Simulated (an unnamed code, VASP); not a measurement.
**Ti3W2: VASP beside the unnamed code**

```
CELL_PARAMETERS angstrom
4.01622 0.00000 0.00000
-2.00811 3.47815 0.00000
0.00000 0.00000 6.41589
ATOMIC_POSITIONS crystal
Ti 0.50000 0.00000 0.50000
Ti 0.00000 0.50000 0.50000
Ti 0.50000 0.50000 0.50000
W 0.00000 0.00000 0.17649
W 0.00000 0.00000 0.82351
```

Alike in both runs: task relaxation of cell and atoms; functional PBE; k mesh 6 × 6 × 4; occupations gaussian, width 0.1 eV; no spin polarisation.

```csv
,VASP,unnamed code
version,VASP 6.6.1,unnamed code
potentials or method,"VASP PAW PBE potentials, release 64 (Ti_sv, W_sv), cutoff 600 eV","scalar-relativistic, plane waves, PAW"
valence electrons in the cell,64,64
```

```csv
,VASP,unnamed code,unnamed code less VASP
"gap on the k mesh at the Fermi level, each at its own relaxed structure (eV)",none,none,-
relaxed volume (Å³/atom),24.10,24.12,+0.018
relaxed cell length with the largest relative difference (Å),4.984,4.957,-0.0268
```

A gap of «none» marks a metal or a gap that the smearing closes.

Spin-orbit coupling is off throughout. Noted on VASP's run: the volume moved by over 15 %.

Run times:

- unnamed code: 112 s of wall time on 1 thread of an Intel Xeon at 2.7 GHz, started by `dft run input.yaml --threads 1 --pin off --max-ram 2560MiB --backend cpu --events-out ev --progress --plain --runs-dir out`.

Each run was timed once on a host shared with other jobs, which can slow it. The unnamed code's time covers its whole relaxation, of 17 steps. The unnamed code was a development build.
